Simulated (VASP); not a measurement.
Set up this calculation in VASP 6.6.1, as the native input.

```yaml
Task: single point
Functional: PBE
Dispersion: D3(BJ)
Potentials_or_basis: VASP PAW PBE potentials, release 64 (O_h)
Cutoff: 1000 eV
k_mesh: 1 × 1 × 1
Occupations: fermi-dirac, width 0.02 eV
Spin: collinear spin, ferromagnetic start
Starting_moments: "[1.0, 1.0, 1.0, 1.0, 1.0, 1.0, 1.0, 1.0, 1.0, 1.0, 1.0, 1.0, 1.0, 1.0, 1.0, 1.0] μB"
Dipole_correction: no
Further_INCAR_settings: LREAL = Auto; ALGO = Normal; EDIFF = 1e-06; NBANDS = 66
```

The structure of O lies in POSCAR:

```
O
1.0
    7.8772940000      0.0000000000      0.0000000000
    0.0000000000      7.8772940000      0.0000000000
    0.0000000000      0.0000000000      7.8772940000
O
16
Direct
    0.0044558449      0.4587742948      0.9263968058
   -0.0044050660      0.6050935766      0.8899375852
    0.4215533913      0.2910898083      0.2123191035
    0.3837104468      0.3799401165      0.0906783472
    0.2056797677      0.2175366312      0.5723539073
    0.1410890593      0.0794562194      0.5313499788
   -0.0056237586      0.6528257039      0.3239183405
   -0.0595128226      0.7907918633      0.3729453287
    0.9069231134     -0.0518071307      0.8152672733
    0.8102147768      0.0684625964      0.8445412854
    0.4745665199      0.9169646328      1.0523410704
    0.4808377090      0.9572068784      0.8970847095
    0.6892214509      0.1337388194      0.3591715632
    0.8392983682      0.1387151476      0.3989187150
    0.4131367955      0.7369535782      0.3116933302
    0.4463207797      0.7435294404      0.4653501570
```

The input as run:

INCAR

```
SYSTEM = O
PREC     = Accurate       ! precision mode
ENCUT    = 1000           ! plane-wave cutoff, eV
EDIFF    = 1E-6           ! SCF threshold, eV
ISMEAR   = -1             ! smearing method
SIGMA    = 0.02           ! smearing width, eV
LREAL    = Auto         
LASPH    = .True.         ! aspherical terms in the spheres
NELM     = 200            ! most SCF steps
ALGO     = Normal         ! electronic algorithm
ISIF     = 2              ! what is computed and relaxed
LWAVE    = .False.        ! write WAVECAR
LCHARG   = .False.        ! write CHGCAR
ISPIN    = 2              ! spin polarisation
MAGMOM   = 1 1 1 1 1 1 1 1 1 1 1 1 1 1 1 1 ! initial moments
LORBIT   = 11             ! projections on sites
GGA      = PE             ! functional
IVDW     = 12             ! dispersion correction
NBANDS   = 66             ! bands
GGA_COMPAT= .False.
```

KPOINTS

```
Automatic mesh
0
Gamma
  1 1 1
  0 0 0
```

Potentials or basis: VASP PAW PBE potentials, release 64 (O_h).

The run is started by

```bash
$ cat potpaw_PBE.64/O_h/POTCAR > POTCAR
$ mpirun -np 1 vasp_gam > vasp.out
```

Results of the run:

```
Pressure                                              : -0.6 GPa
Largest force                                         : 2.972 eV/Å
Net moment                                            : 16.00 μB per cell
Site moments                                          : O +0.62, +0.63 (each value once) μB
Valence electrons inside the program's atomic spheres : O 3.33, 3.31, 3.30, 3.29, 3.28 (each value once)
Dispersion energy per atom                            : -0.023 eV
```

Caveat: the k points lie up to 0.80 Å⁻¹ apart; the atoms stand as in a frame of molecular dynamics.

It took 7.3 min on 1 thread of Intel(R) Xeon(R) Platinum 8175M CPU @ 2.50GHz (Skylake/Cascade Lake) (shared host), peak memory 1.4 GiB.
